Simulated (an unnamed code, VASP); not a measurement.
# CdBiO4 in VASP and in the unnamed code

```
Cd Bi O
1.0
     3.35165    0.00000    0.00000
     0.00000    3.35165    0.00000
     0.00000    0.00000    6.91870
Cd Bi O
1 1 4
Direct
  0.00000 0.00000 0.00000
  0.50000 0.50000 0.50000
  0.50000 0.50000 0.10640
  0.00000 0.00000 0.66675
  0.00000 0.00000 0.33325
  0.50000 0.50000 0.89360
```

Change from the starting cell: species swapped into the Hf4AgPd type (P4/mmm, No. 123).

Alike in both runs: functional PBE; k mesh 12 × 12 × 6; occupations gaussian, width 0.1 eV; no spin polarisation.

The unnamed code relaxed the structure, and its values are those at the end. VASP's run is a single point on that final structure, the one shown.

|  | VASP | unnamed code |
| --- | --- | --- |
| version | VASP 6.6.1 | unnamed code |
| potentials or method | VASP PAW PBE potentials, release 64 (Cd, Bi_d, O) | scalar-relativistic, plane waves, PAW |
| plane-wave cutoff (eV) | 520 | 420 |
| valence electrons in the cell | 51 | 59 |

The unnamed code gave:

```
gap on the k mesh at the Fermi level (eV) : none
pressure (GPa)                            : 0.0
rms of the force components (eV/Å)        : 0.000
```

Problem. Estimate VASP's values.

Solution. gap on the k mesh at the Fermi level (eV): none; pressure (GPa): 0.6; rms of the force components (eV/Å): 0.088.

A gap of «none» marks a metal or a gap that the smearing closes. VASP's potentials hold 51 valence electrons a cell and the unnamed code's 59, so a difference there can come from the potentials and not from the codes.

Spin-orbit coupling is off throughout.

Time and hardware:

- unnamed code: 130 s of wall time on 1 thread of an Arm Neoverse V2, started by `dft run input.yaml --threads 1 --pin off --max-ram 2560MiB --backend cpu --events-out ev --progress --plain --runs-dir out`.

Each time is that of a single run on a host shared with other jobs, which can slow it. The unnamed code's time covers its whole relaxation, of 8 steps. The unnamed code was a development build.
